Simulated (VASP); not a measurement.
# TiOs (Pm-3m) in VASP: single point with LDA

Aim: the single point of TiOs with LDA.

Everything below comes from runs of VASP 6.6.1. Logs are shortened: lines on timing, memory, paths and dates and some standing lists are left out, and cuts for length are marked.

## 1. The cell of the first run

It takes space group Pm-3m (No. 221, cubic). The conventional cell has a = 3.040 Å, b = 3.040 Å, c = 3.040 Å, α = 90.00°, β = 90.00°, γ = 90.00°. Within 3.5 Å of Ti (site symmetry m-3m) lie 8 Os at 2.63 Å and 6 Ti at 3.04 Å. Within 3.5 Å of Os (site symmetry m-3m) lie 8 Ti at 2.63 Å and 6 Os at 3.04 Å.

## 2. Single point, LDA

File INCAR:

```
PREC     = Accurate       # precision mode
ENCUT    = 600            # plane-wave cutoff, eV
EDIFF    = 1E-6           # SCF threshold, eV
ISMEAR   = 0              # smearing method
SIGMA    = 0.1            # smearing width, eV
LREAL    = F              # projectors in reciprocal space
LASPH    = T              # aspherical terms in the spheres
NELM     = 120            # most SCF steps
ALGO     = Normal         # electronic algorithm
ISIF     = 2              # what is computed and relaxed
LWAVE    = F              # write WAVECAR
LCHARG   = F              # write CHGCAR
GGA      = CA             # functional
NBANDS   = 17             # bands
GGA_COMPAT= F
```

File KPOINTS:

```
regular mesh
0
Gamma
  6 6 6
```

File POSCAR:

```
TiOs
1.0
    3.0398291425      0.0000000000      0.0000000000
    0.0000000000      3.0398291425      0.0000000000
    0.0000000000      0.0000000000      3.0398291425
Ti Os
1 1
Direct
    0.5000000000      0.5000000000      0.5000000000
    0.0000000000      0.0000000000      0.0000000000
```

Potentials or basis: VASP PAW LDA potentials, release 64 (Ti_sv, Os).

Run with:

```sh
$ cat potpaw_LDA.64/Ti_sv/POTCAR potpaw_LDA.64/Os/POTCAR > POTCAR
$ mpirun -np 1 vasp_std > vasp.out
```

OUTCAR:

```text
PREC = Accurate
   ENCUT = 600
   EDIFF = 1E-6
   ISMEAR = 0
   LREAL = F
   LASPH = T
   NELM = 120
   ISIF = 2
   GGA = CA

 ion  position               nearest neighbor table
   1  0.500  0.500  0.500-   2 2.63   2 2.63   2 2.63   2 2.63   2 2.63   2 2.63   2 2.63   2 2.63

   2  0.000  0.000  0.000-   1 2.63   1 2.63   1 2.63   1 2.63   1 2.63   1 2.63   1 2.63   1 2.63

  LATTYP: Found a simple cubic cell.
 ALAT       =     3.0398291425

  Lattice vectors:

 A1 = (   3.0398291425,   0.0000000000,   0.0000000000)
 A2 = (   0.0000000000,   3.0398291425,   0.0000000000)
 A3 = (   0.0000000000,   0.0000000000,   3.0398291425)

Analysis of symmetry for initial positions (statically):
=====================================================================
 Subroutine PRICEL returns:
 Original cell was already a primitive cell.

 Routine SETGRP: Setting up the symmetry group for a
 simple cubic supercell.

 Subroutine GETGRP returns: Found 48 space group operations
 (whereof 48 operations were pure point group operations)
 out of a pool of 48 trial point group operations.

The static configuration has the point symmetry O_h .

Analysis of symmetry for dynamics (positions and initial velocities):
=====================================================================
 Subroutine PRICEL returns:
 Original cell was already a primitive cell.

 Routine SETGRP: Setting up the symmetry group for a
 simple cubic supercell.

 Subroutine GETGRP returns: Found 48 space group operations
 (whereof 48 operations were pure point group operations)
 out of a pool of 48 trial point group operations.

The dynamic configuration has the point symmetry O_h .

 Subroutine INISYM returns: Found 48 space group operations
 (whereof 48 operations are pure point group operations),
 and found     1 'primitive' translations

----------------------------------------------------------------------------------------

                                     Primitive cell

  volume of cell :      28.0897

  direct lattice vectors                    reciprocal lattice vectors
     3.039829142  0.000000000  0.000000000     0.328965857  0.000000000  0.000000000
     0.000000000  3.039829142  0.000000000     0.000000000  0.328965857  0.000000000
     0.000000000  0.000000000  3.039829142     0.000000000  0.000000000  0.328965857

  length of vectors
     3.039829142  3.039829142  3.039829142     0.328965857  0.328965857  0.328965857

  position of ions in fractional coordinates (direct lattice)
     0.500000000  0.500000000  0.500000000
     0.000000000  0.000000000  0.000000000

  ion indices of the primitive-cell ions
   primitive index   ion index
                 1           1
                 2           2

----------------------------------------------------------------------------------------

 KPOINTS: regular mesh

Automatic generation of k-mesh.
 Grid dimensions read from file:
 generate k-points for:    6    6    6

 Generating k-lattice:

  Cartesian coordinates                     Fractional coordinates (reciprocal lattice)
     0.054827643  0.000000000  0.000000000     0.166666667  0.000000000  0.000000000
     0.000000000  0.054827643  0.000000000     0.000000000  0.166666667  0.000000000
     0.000000000  0.000000000  0.054827643     0.000000000  0.000000000  0.166666667

  Length of vectors
     0.054827643  0.054827643  0.054827643

  Shift w.r.t. Gamma in fractional coordinates (k-lattice)
     0.000000000  0.000000000  0.000000000

 Subroutine IBZKPT returns following result:
 ===========================================

 Found     20 irreducible k-points:

 Following reciprocal coordinates:
            Coordinates               Weight
  0.000000  0.000000  0.000000      1.000000
  0.166667  0.000000  0.000000      6.000000
  0.333333  0.000000  0.000000      6.000000
  0.500000  0.000000  0.000000      3.000000
  0.166667  0.166667  0.000000     12.000000
  0.333333  0.166667  0.000000     24.000000
[... 12 lines left out ...]
  0.500000  0.500000  0.333333      6.000000
  0.500000  0.500000  0.500000      1.000000
   k-points           NKPTS =     20   k-points in BZ     NKDIM =     20   number of bands    NBANDS=     17
   number of dos      NEDOS =    301   number of ions     NIONS =      2
   total plane-waves  NPLWV =  13824
   dimension x,y,z NGX =    24 NGY =   24 NGZ =   24
   dimension x,y,z NGXF=    48 NGYF=   48 NGZF=   48
   ions per type =               1   1
   NGX,Y,Z   is equivalent  to a cutoff of  13.13, 13.13, 13.13 a.u.
   NGXF,Y,Z  is equivalent  to a cutoff of  26.25, 26.25, 26.25 a.u.
 SYSTEM =  unknown system
   PREC   = accura    normal or accurate (medium, high low for compatibility)
   ISTART =      0    job   : 0-new  1-cont  2-samecut
   ICHARG =      2    charge: 1-file 2-atom 10-const
   ISPIN  =      1    spin polarized calculation?
   LNONCOLLINEAR =      F non collinear calculations
   LSORBIT =      F    spin-orbit coupling
   LASPH  =      T    aspherical Exc in radial PAW
   ENCUT  =  600.0 eV  44.10 Ry    6.64 a.u.   6.07  6.07  6.07*2*pi/ulx,y,z
   NELM   =    120;   NELMIN=  2; NELMDL= -5     # of ELM steps
   EDIFF  = 0.1E-05   stopping-criterion for ELM
   LREAL  =      F    real-space projection
   EDIFFG = 0.1E-04   stopping-criterion for IOM
   NSW    =      0    number of steps for IOM
   IBRION =     -1    ionic relax: 0-MD 1-quasi-New 2-CG
   NFREE  =      0    steps in history (QN), initial steepest desc. (CG)
   ISIF   =      2    stress and relaxation
   ISYM   =      2    0-nonsym 1-usesym 2-fastsym
   POTIM  = 0.5000    time-step for ionic-motion
   TEBEG  =    0.0;   TEEND  =   0.0 temperature during run
   PSTRESS=    0.0 pullay stress
   NELECT =      20.0000    total number of electrons
   NUPDOWN=      -1.0000    fix difference up-down
   EMIN   =  10.00;   EMAX   =-10.00  energy-range for DOS
   EFERMI =   0.00;   METHOD = LEGACY
   ISMEAR =     0;   SIGMA  =   0.10  broadening in eV -4-tet -1-fermi 0-gaus
   EFERMI_NEDOS =   21; number of points for ismear=-14 and -15
   IALGO  =     38    algorithm
   IMIX   =      4    mixing-type and parameters
     AMIX     =   0.40;   BMIX     =  1.00
     AMIX_MAG =   1.60;   BMIX_MAG =  1.00
  volume/ion in A,a.u.               =      14.04        94.78
  Fermi-wavevector in a.u.,A,eV,Ry     =   1.461848  2.762493 29.075658  2.137001
  Thomas-Fermi vector in A             =   2.578131
   LORBIT       =      0    0 simple, 1 ext, 2 COOP (PROOUT), +10 PAW based schemes
   GGA     = CA    functional components
   LHFCALC =     F    Hartree Fock is set to
   AEXX    =    0.0000 exact exchange contribution
   IVDW    =     0    specifies the selected vdW correction
   LEPSILON=     F    determine dielectric tensor
   LRPA    =     F    only Hartree local field effects (RPA)
 non-spin polarized calculation
 Gauss-broadening in eV      SIGMA  =   0.10
  energy-cutoff  :      600.00
  volume of cell :       28.09
 maximum number of plane-waves:       968
   NGX = 13   NGY = 13   NGZ = 13

 number of electron      20.0000005 magnetization

 Free energy of the ion-electron system (eV)
  ---------------------------------------------------
  ext. energy  EPLUGINS =         0.00000000
  ---------------------------------------------------
  free energy    TOTEN  =       -22.66934208 eV

  energy without entropy =      -22.66635382  energy(sigma->0) =      -22.66784795

 E-fermi :   9.9410     XC(G=0): -13.5330

 val. band max:        9.8977963650   @ k =   0.5000   0.5000   0.1667
 cond. band min:      10.0856581987   @ k =   0.5000   0.1667   0.0000
 fundamental gap:      0.1878618337
 Fermi energy:         9.9410478530

 k-point     1 :       0.0000    0.0000    0.0000
  band No.  band energies     occupation
      1     -46.4458      2.00000
      2     -22.9669      2.00000
      3     -22.9669      2.00000
      4     -22.9669      2.00000
      5       1.1368      2.00000
      6       4.1916      2.00000
[... 9 lines left out ...]
     16      19.1301      0.00000
     17      19.1301      0.00000

 k-point     2 :       0.1667    0.0000    0.0000
  band No.  band energies     occupation
      1     -46.4374      2.00000
      2     -23.0417      2.00000
      3     -22.9655      2.00000
      4     -22.9655      2.00000
      5       1.7512      2.00000
      6       4.4851      2.00000
[... 9 lines left out ...]
     16      17.2798      0.00000
     17      20.9391      0.00000

 k-point     3 :       0.3333    0.0000    0.0000
  band No.  band energies     occupation
      1     -46.4206      2.00000
      2     -23.1887      2.00000
      3     -22.9627      2.00000
      4     -22.9627      2.00000
      5       3.2346      2.00000
      6       5.2609      2.00000
[... 9 lines left out ...]
     16      14.4796      0.00000
     17      24.3788      0.00000

 k-point     4 :       0.5000    0.0000    0.0000
  band No.  band energies     occupation
      1     -46.4122      2.00000
      2     -23.2611      2.00000
      3     -22.9614      2.00000
      4     -22.9614      2.00000
      5       4.2096      2.00000
      6       5.8697      2.00000
[... 9 lines left out ...]
     16      13.5923      0.00000
     17      26.3083      0.00000
[... 263 lines left out ...]
      1     -46.3781      2.00000
      2     -23.1985      2.00000
      3     -23.1387      2.00000
      4     -23.1253      2.00000
      5       5.4600      2.00000
      6       6.0757      2.00000
[... 9 lines left out ...]
     16      17.2470      0.00000
     17      19.5254      0.00000

 k-point    19 :       0.5000    0.5000    0.3333
  band No.  band energies     occupation
      1     -46.3719      2.00000
      2     -23.1954      2.00000
      3     -23.1954      2.00000
      4     -23.1315      2.00000
      5       5.5153      2.00000
      6       6.0758      2.00000
[... 9 lines left out ...]
     16      18.1961      0.00000
     17      18.1961      0.00000

 k-point    20 :       0.5000    0.5000    0.5000
  band No.  band energies     occupation
      1     -46.3653      2.00000
      2     -23.1973      2.00000
      3     -23.1973      2.00000
      4     -23.1973      2.00000
      5       5.9915      2.00000
      6       5.9915      2.00000
[... 9 lines left out ...]
     16      19.9818      0.00000
     17      19.9818      0.00000

------------------------ aborting loop because EDIFF is reached ----------------------------------------

  FORCE on cell =-STRESS in cart. coord.  units (eV):
  Direction    XX          YY          ZZ          XY          YZ          ZX
  --------------------------------------------------------------------------------------
  -------------------------------------------------------------------------------------
  Total        0.0996548      0.0996548      0.0996548     -0.0000000     -0.0000000      0.0000000
  in kB        5.6840919      5.6840919      5.6840919     -0.0000000     -0.0000000      0.0000000
  external PRESSURE =       5.6840919 kB  Pullay stress =       0.0000000 kB

 VOLUME and BASIS-vectors are now :
 -----------------------------------------------------------------------------
  energy-cutoff  :      600.00
  volume of cell :       28.09
      direct lattice vectors                 reciprocal lattice vectors
     3.039829142  0.000000000  0.000000000     0.328965857  0.000000000  0.000000000
     0.000000000  3.039829142  0.000000000     0.000000000  0.328965857  0.000000000
     0.000000000  0.000000000  3.039829142     0.000000000  0.000000000  0.328965857

 POSITION                                       TOTAL-FORCE (eV/Angst)
 -----------------------------------------------------------------------------------
      1.51991      1.51991      1.51991         0.000000      0.000000      0.000000
      0.00000      0.00000      0.00000         0.000000      0.000000      0.000000
 -----------------------------------------------------------------------------------
    total drift:                                0.000000      0.000000     -0.000000

  FREE ENERGIE OF THE ION-ELECTRON SYSTEM (eV)
  ---------------------------------------------------
  free  energy   TOTEN  =       -22.6693420845 eV

  energy  without entropy=      -22.6663538181  energy(sigma->0) =      -22.66784795
```

Wall time 8.7 s (1 thread of Intel Xeon 8481C, shared host); peak memory 0.13 GiB.

What came out:

* Free energy: -22.6693 eV
* Pressure: 0.6 GPa
* Band gap on the k mesh: zero (bands 10 and 11 overlap by 1.26 eV)

Levels at points of the mesh, in eV from the Fermi level:
```
           k point  band 8  band 9  band 10  band 11  band 12  band 13
(0.00, 0.00, 0.00)   -1.59   -1.59    -1.59     1.72     1.72     3.70
(0.50, 0.00, 0.00)   -1.88   -1.88    -1.16    -0.30     0.50     0.50
(0.50, 0.50, 0.00)   -3.52    0.96     0.96     0.98     1.05     2.05
(0.50, 0.50, 0.50)   -1.77   -1.77    -1.77     1.18     1.18     2.95
```

Caveat: spin-orbit coupling is left out, which moves the levels of the heavy elements.

The gap in the log of VASP goes by the Fermi energy; the results here count the filled bands.